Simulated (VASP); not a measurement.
# InAs3 (Pm-3m) in VASP: single point with PBE

Aim: the single point of InAs3 with PBE.

Everything below comes from runs of VASP 6.6.1. Logs are shortened: lines on timing, memory, paths and dates and some standing lists are left out, and cuts for length are marked.

### 1 The cell of the first run

The structure is cubic, space group Pm-3m (No. 221). Conventional cell: a = 4.556 Å, b = 4.556 Å, c = 4.556 Å, α = 90.00°, β = 90.00°, γ = 90.00°. In (site symmetry m-3m) has 12 As at 3.22 Å within 4.2 Å. As (site symmetry 4/mmm) has 4 In at 3.22 Å and 8 As at 3.22 Å within 4.2 Å.

The cell was generated, and may not be a known phase.

### 2 Single point, PBE

INCAR

```
SYSTEM = InAs3
  PREC = Accurate
  ENCUT = 500
  EDIFF = 1E-6
  ISMEAR = 0
  SIGMA = 0.1
  LREAL = .False.
  LASPH = .True.
  NELM = 120
  ALGO = Normal
  ISIF = 2
  LWAVE = .False.
  LCHARG = .True.
  GGA = PE
  LELF = .True.
  LVHAR = .True.
  NBANDS = 22
  GGA_COMPAT = .False.
```

KPOINTS

```
regular mesh
0
Gamma
  4 4 4
  0 0 0
```

POSCAR

```
InAs3
1.0
    4.5560864800      0.0000000000      0.0000000000
    0.0000000000      4.5560864800      0.0000000000
    0.0000000000      0.0000000000      4.5560864800
In As
1 3
Direct
    0.0000000000      0.0000000000      0.0000000000
    0.0000000000      0.5000000000      0.5000000000
    0.5000000000      0.0000000000      0.5000000000
    0.5000000000      0.5000000000      0.0000000000
```

Potentials or basis: VASP PAW PBE potentials, release 64 (In_d, As).

Run with:

```
> cat potpaw_PBE.64/In_d/POTCAR potpaw_PBE.64/As/POTCAR > POTCAR
> mpirun -np 1 vasp_std > vasp.out
```

OUTCAR:

```text
SYSTEM = InAs3
   PREC = Accurate
   ENCUT = 500
   EDIFF = 1E-6
   ISMEAR = 0
   LREAL = .False.
   LASPH = .True.
   NELM = 120
   ISIF = 2
   GGA = PE

 ion  position               nearest neighbor table
   1  0.000  0.000  0.000-   2 3.22   3 3.22   4 3.22   2 3.22   3 3.22   2 3.22   4 3.22   2 3.22
                             3 3.22   4 3.22   3 3.22   4 3.22
   2  0.000  0.500  0.500-   1 3.22   1 3.22   1 3.22   1 3.22
   3  0.500  0.000  0.500-   1 3.22   1 3.22   1 3.22   1 3.22
   4  0.500  0.500  0.000-   1 3.22   1 3.22   1 3.22   1 3.22

  LATTYP: Found a simple cubic cell.
 ALAT       =     4.5560864800

  Lattice vectors:

 A1 = (   4.5560864800,   0.0000000000,   0.0000000000)
 A2 = (   0.0000000000,   4.5560864800,   0.0000000000)
 A3 = (   0.0000000000,   0.0000000000,   4.5560864800)

Analysis of symmetry for initial positions (statically):
=====================================================================
 Subroutine PRICEL returns:
 Original cell was already a primitive cell.

 Routine SETGRP: Setting up the symmetry group for a
 simple cubic supercell.

 Subroutine GETGRP returns: Found 48 space group operations
 (whereof 48 operations were pure point group operations)
 out of a pool of 48 trial point group operations.

The static configuration has the point symmetry O_h .

Analysis of symmetry for dynamics (positions and initial velocities):
=====================================================================
 Subroutine PRICEL returns:
 Original cell was already a primitive cell.

 Routine SETGRP: Setting up the symmetry group for a
 simple cubic supercell.

 Subroutine GETGRP returns: Found 48 space group operations
 (whereof 48 operations were pure point group operations)
 out of a pool of 48 trial point group operations.

The dynamic configuration has the point symmetry O_h .

 Subroutine INISYM returns: Found 48 space group operations
 (whereof 48 operations are pure point group operations),
 and found     1 'primitive' translations

----------------------------------------------------------------------------------------

                                     Primitive cell

  volume of cell :      94.5749

  direct lattice vectors                    reciprocal lattice vectors
     4.556086480  0.000000000  0.000000000     0.219486615  0.000000000  0.000000000
     0.000000000  4.556086480  0.000000000     0.000000000  0.219486615  0.000000000
     0.000000000  0.000000000  4.556086480     0.000000000  0.000000000  0.219486615

  length of vectors
     4.556086480  4.556086480  4.556086480     0.219486615  0.219486615  0.219486615

  position of ions in fractional coordinates (direct lattice)
     0.000000000  0.000000000  0.000000000
     0.000000000  0.500000000  0.500000000
     0.500000000  0.000000000  0.500000000
     0.500000000  0.500000000  0.000000000

  ion indices of the primitive-cell ions
   primitive index   ion index
                 1           1
                 2           2
                 3           3
                 4           4

----------------------------------------------------------------------------------------

 KPOINTS: regular mesh

Automatic generation of k-mesh.
 Grid dimensions read from file:
 generate k-points for:    4    4    4

 Generating k-lattice:

  Cartesian coordinates                     Fractional coordinates (reciprocal lattice)
     0.054871654  0.000000000  0.000000000     0.250000000  0.000000000  0.000000000
     0.000000000  0.054871654  0.000000000     0.000000000  0.250000000  0.000000000
     0.000000000  0.000000000  0.054871654     0.000000000  0.000000000  0.250000000

  Length of vectors
     0.054871654  0.054871654  0.054871654

  Shift w.r.t. Gamma in fractional coordinates (k-lattice)
     0.000000000  0.000000000  0.000000000

 Subroutine IBZKPT returns following result:
 ===========================================

 Found     10 irreducible k-points:

 Following reciprocal coordinates:
            Coordinates               Weight
  0.000000  0.000000  0.000000      1.000000
  0.250000  0.000000  0.000000      6.000000
  0.500000  0.000000  0.000000      3.000000
  0.250000  0.250000  0.000000     12.000000
  0.500000  0.250000  0.000000     12.000000
  0.500000  0.500000  0.000000      3.000000
  0.250000  0.250000  0.250000      8.000000
  0.500000  0.250000  0.250000     12.000000
  0.500000  0.500000  0.250000      6.000000
  0.500000  0.500000  0.500000      1.000000
   k-points           NKPTS =     10   k-points in BZ     NKDIM =     10   number of bands    NBANDS=     22
   number of dos      NEDOS =    301   number of ions     NIONS =      4
   total plane-waves  NPLWV =  46656
   dimension x,y,z NGX =    36 NGY =   36 NGZ =   36
   dimension x,y,z NGXF=    72 NGYF=   72 NGZF=   72
   ions per type =               1   3
   NGX,Y,Z   is equivalent  to a cutoff of  13.14, 13.14, 13.14 a.u.
   NGXF,Y,Z  is equivalent  to a cutoff of  26.27, 26.27, 26.27 a.u.
 SYSTEM =  InAs3
   PREC   = accura    normal or accurate (medium, high low for compatibility)
   ISTART =      0    job   : 0-new  1-cont  2-samecut
   ICHARG =      2    charge: 1-file 2-atom 10-const
   ISPIN  =      1    spin polarized calculation?
   LNONCOLLINEAR =      F non collinear calculations
   LSORBIT =      F    spin-orbit coupling
   LASPH  =      T    aspherical Exc in radial PAW
   ENCUT  =  500.0 eV  36.75 Ry    6.06 a.u.   8.31  8.31  8.31*2*pi/ulx,y,z
   NELM   =    120;   NELMIN=  2; NELMDL= -5     # of ELM steps
   EDIFF  = 0.1E-05   stopping-criterion for ELM
   LREAL  =      F    real-space projection
   EDIFFG = 0.1E-04   stopping-criterion for IOM
   NSW    =      0    number of steps for IOM
   IBRION =     -1    ionic relax: 0-MD 1-quasi-New 2-CG
   NFREE  =      0    steps in history (QN), initial steepest desc. (CG)
   ISIF   =      2    stress and relaxation
   ISYM   =      2    0-nonsym 1-usesym 2-fastsym
   POTIM  = 0.5000    time-step for ionic-motion
   TEBEG  =    0.0;   TEEND  =   0.0 temperature during run
   PSTRESS=    0.0 pullay stress
   NELECT =      28.0000    total number of electrons
   NUPDOWN=      -1.0000    fix difference up-down
   EMIN   =  10.00;   EMAX   =-10.00  energy-range for DOS
   EFERMI =   0.00;   METHOD = LEGACY
   ISMEAR =     0;   SIGMA  =   0.10  broadening in eV -4-tet -1-fermi 0-gaus
   EFERMI_NEDOS =   21; number of points for ismear=-14 and -15
   IALGO  =     38    algorithm
   IMIX   =      4    mixing-type and parameters
     AMIX     =   0.40;   BMIX     =  1.00
     AMIX_MAG =   1.60;   BMIX_MAG =  1.00
  volume/ion in A,a.u.               =      23.64       159.56
  Fermi-wavevector in a.u.,A,eV,Ry     =   1.091111  2.061901 16.198048  1.190523
  Thomas-Fermi vector in A             =   2.227349
   LORBIT       =      0    0 simple, 1 ext, 2 COOP (PROOUT), +10 PAW based schemes
   GGA     = PE    functional components
   LHFCALC =     F    Hartree Fock is set to
   AEXX    =    0.0000 exact exchange contribution
   IVDW    =     0    specifies the selected vdW correction
   LEPSILON=     F    determine dielectric tensor
   LRPA    =     F    only Hartree local field effects (RPA)
 non-spin polarized calculation
 Gauss-broadening in eV      SIGMA  =   0.10
  energy-cutoff  :      500.00
  volume of cell :       94.57
 maximum number of plane-waves:      2469
 NGX is ok and might be reduce to    36
   NGX = 17   NGY = 17   NGZ = 17

 number of electron      28.0000010 magnetization

 Free energy of the ion-electron system (eV)
  ---------------------------------------------------
  ext. energy  EPLUGINS =         0.00000000
  ---------------------------------------------------
  free energy    TOTEN  =       -15.07696782 eV

  energy without entropy =      -15.06692908  energy(sigma->0) =      -15.07194845

 E-fermi :   5.0103     XC(G=0): -10.0512

 val. band max:        4.9541307291   @ k =   0.5000   0.2500   0.2500
 cond. band min:       5.5618507630   @ k =   0.5000   0.5000   0.0000
 fundamental gap:      0.6077200339
 Fermi energy:         5.0103201227

 k-point     1 :       0.0000    0.0000    0.0000
  band No.  band energies     occupation
      1      -9.0988      2.00000
      2      -9.0988      2.00000
      3      -9.0645      2.00000
      4      -9.0645      2.00000
      5      -9.0645      2.00000
      6      -7.6617      2.00000
[... 14 lines left out ...]
     21      11.3282      0.00000
     22      11.6585      0.00000

 k-point     2 :       0.2500    0.0000    0.0000
  band No.  band energies     occupation
      1      -9.0923      2.00000
      2      -9.0861      2.00000
      3      -9.0723      2.00000
      4      -9.0723      2.00000
      5      -9.0641      2.00000
      6      -7.2960      2.00000
[... 14 lines left out ...]
     21      11.1015      0.00000
     22      11.9137      0.00000

 k-point     3 :       0.5000    0.0000    0.0000
  band No.  band energies     occupation
      1      -9.0857      2.00000
      2      -9.0801      2.00000
      3      -9.0801      2.00000
      4      -9.0741      2.00000
      5      -9.0637      2.00000
      6      -6.5475      2.00000
[... 14 lines left out ...]
     21      10.1033      0.00000
     22      12.6901      0.00000
[... 126 lines left out ...]
 k-point     9 :       0.5000    0.5000    0.2500
  band No.  band energies     occupation
      1      -9.1275      2.00000
      2      -9.1015      2.00000
      3      -9.1015      2.00000
      4      -9.0586      2.00000
      5      -9.0451      2.00000
      6      -5.0465      2.00000
[... 14 lines left out ...]
     21      11.7175      0.00000
     22      14.3352      0.00000

 k-point    10 :       0.5000    0.5000    0.5000
  band No.  band energies     occupation
      1      -9.1239      2.00000
      2      -9.1239      2.00000
      3      -9.1239      2.00000
      4      -9.0441      2.00000
      5      -9.0441      2.00000
      6      -4.8107      2.00000
[... 14 lines left out ...]
     21      12.7617      0.00000
     22      14.1225      0.00000

------------------------ aborting loop because EDIFF is reached ----------------------------------------

  FORCE on cell =-STRESS in cart. coord.  units (eV):
  Direction    XX          YY          ZZ          XY          YZ          ZX
  --------------------------------------------------------------------------------------
  -------------------------------------------------------------------------------------
  Total       -3.3689147     -3.3689147     -3.3689147      0.0000000      0.0000000     -0.0000000
  in kB      -57.0722146    -57.0722146    -57.0722146      0.0000000      0.0000000     -0.0000000
  external PRESSURE =     -57.0722146 kB  Pullay stress =       0.0000000 kB

 VOLUME and BASIS-vectors are now :
 -----------------------------------------------------------------------------
  energy-cutoff  :      500.00
  volume of cell :       94.57
      direct lattice vectors                 reciprocal lattice vectors
     4.556086480  0.000000000  0.000000000     0.219486615  0.000000000  0.000000000
     0.000000000  4.556086480  0.000000000     0.000000000  0.219486615  0.000000000
     0.000000000  0.000000000  4.556086480     0.000000000  0.000000000  0.219486615

 POSITION                                       TOTAL-FORCE (eV/Angst)
 -----------------------------------------------------------------------------------
      0.00000      0.00000      0.00000         0.000000      0.000000      0.000000
      0.00000      2.27804      2.27804         0.000000      0.000000      0.000000
      2.27804      0.00000      2.27804         0.000000      0.000000      0.000000
      2.27804      2.27804      0.00000         0.000000      0.000000      0.000000
 -----------------------------------------------------------------------------------
    total drift:                                0.000000      0.000000      0.000000

  FREE ENERGIE OF THE ION-ELECTRON SYSTEM (eV)
  ---------------------------------------------------
  free  energy   TOTEN  =       -15.0769678170 eV

  energy  without entropy=      -15.0669290843  energy(sigma->0) =      -15.07194845
```

Run time: 19 s. Hardware: 1 thread of Intel Xeon 8481C, shared host; peak memory 0.21 GiB.

What came out:

- Free energy: -15.0770 eV
- Pressure: -5.7 GPa
- Band gap on the k mesh: zero (bands 14 and 15 overlap by 3.96 eV)

Caveat: the cell stands under tension; spin-orbit coupling is left out, which moves the levels of the heavy elements.

The gap in the log of VASP goes by the Fermi energy; the results here count the filled bands.